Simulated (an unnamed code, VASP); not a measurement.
# Si2Ge2Ir: VASP beside the unnamed code

Contents of INCAR:

```
SYSTEM = Si2Ge2Ir
ALGO = Normal
EDIFF = 1E-7
EDIFFG = -0.08
ENCUT = 500
GGA = PE
GGA_COMPAT = .FALSE.
IBRION = 2
ISIF = 3
ISMEAR = 0
LASPH = .TRUE.
LCHARG = .FALSE.
LREAL = .FALSE.
LWAVE = .FALSE.
NELM = 120
NELMIN = 4
NSW = 36
PREC = Accurate
SIGMA = 0.2
```

The input KPOINTS:

```
k-points
0
G
  5 5 5
  0 0 0
```

File POSCAR:

```
Si2Ge2Ir
1.0
   -2.2762039600      2.2762039600      4.2401102300
    2.2762039600     -2.2762039600      4.2401102300
    2.2762039600      2.2762039600     -4.2401102300
Si Ge Ir
2 2 1
Direct
    0.7500000000      0.2500000000      0.5000000000
    0.2500000000      0.7500000000      0.5000000000
    0.5000000000      0.0000000000      0.5000000000
    0.0000000000      0.5000000000      0.5000000000
    0.5000000000      0.5000000000      0.0000000000
```

Input for the unnamed code:

```yaml
crystal:
  lattice:
    - [-2.27620396, 2.27620396, 4.24011023]
    - [2.27620396, -2.27620396, 4.24011023]
    - [2.27620396, 2.27620396, -4.24011023]
  atoms:
    - { symbol: Si, position: [0.75, 0.25, 0.5] }
    - { symbol: Si, position: [0.25, 0.75, 0.5] }
    - { symbol: Ge, position: [0.5, 0.0, 0.5] }
    - { symbol: Ge, position: [0.0, 0.5, 0.5] }
    - { symbol: Ir, position: [0.5, 0.5, 0.0] }
basis:
  ecutwfc: 420
kpoints:
  mp_grid: { grid: [5, 5, 5] }
hamiltonian:
  xc: pbe
scf:
  occupations: { method: gaussian, width: 0.2 }
  lower_state_search: "off"
output:
  forces: true
  stress: true
  eigenvalues: true
relax:
  adjacent_minimum: "off"
  f_tol: 0.08
  max_steps: 16
  cell: { stress_tol: 0.8 }
```

Alike in both runs: task relaxation of cell and atoms; functional PBE; k mesh 5 × 5 × 5; occupations gaussian, width 0.2 eV; no spin polarisation.

|  | VASP | unnamed code |
| --- | --- | --- |
| version | VASP 6.6.1 | unnamed code |
| potentials or method | VASP PAW PBE potentials, release 64 (Si, Ge_d, Ir), cutoff 500 eV | scalar-relativistic, plane waves, PAW |
| valence electrons in the cell | 45 | 53 |

|  | VASP | unnamed code | unnamed code less VASP |
| --- | --- | --- | --- |
| gap on the k mesh at the Fermi level, each at its own relaxed structure (eV) | none | none | - |
| relaxed volume (Å³/atom) | 23.12 | 23.02 | -0.110 |
| relaxed length of the cell vector where the two differ most in proportion (Å) | 6.193 | 6.189 | -0.0037 |

A gap of «none» marks a metal or a gap that the smearing closes. VASP's potentials hold 45 valence electrons a cell and the unnamed code's 53, so a difference there can come from the potentials and not from the codes.

The k mesh is coarse, so the values compare programs but aren't converged. Spin-orbit coupling is off throughout. Noted on VASP's run: the volume moved by over 15 %.

Cost of the runs:

- unnamed code: 46 s of wall time on 1 thread of an Intel Xeon Platinum 8375C (Ice Lake), started by `dft run input.yaml --threads 1 --pin off --max-ram 2560MiB --backend cpu --events-out ev --progress --plain --runs-dir out`.

Each run was timed once on a shared host, so it is rough. The unnamed code's time covers its whole relaxation, of 10 steps. The unnamed code was a development build. These times show the scale of the cost.
